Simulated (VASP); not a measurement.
WS2 (v_r1.a), 3 atoms in the cell. The cell holds a slab with vacuum, 3 atoms: a = 3.160 Å, b = 3.160 Å, c = 24.540 Å, α = 90.00°, β = 90.00°, γ = 120.00°. 

```yaml
Program: VASP 6.6.1
Task: single point
Functional: PBEsol
Dispersion: D4
Potentials_or_basis: VASP PAW PBE potentials, release 64 (S, W_sv)
Cutoff: 400 eV
k_mesh: 12 × 12 × 1
Occupations: gaussian, width 0.04 eV
Spin: no spin polarisation
Dipole_correction: yes
Further_INCAR_settings: ALGO = Normal; EDIFF = 1e-06; NBANDS = 20; NELMDL = -8
```

Potentials or basis: VASP PAW PBE potentials, release 64 (S, W_sv).

Run with:

```console
$ cat potpaw_PBE.64/S/POTCAR potpaw_PBE.64/W_sv/POTCAR > POTCAR
$ mpirun -np 1 vasp_std > vasp.out
```

Hardware: 1 thread of Intel Xeon 8259CL, with other jobs on the host.

**Question.** Estimate the wall time of this run.

**Answer.** It took 2.1 min on 1 thread of Intel Xeon 8259CL, with other jobs on the host, peak memory 0.3 GiB. Counts: scf iterations 25, k points 19.
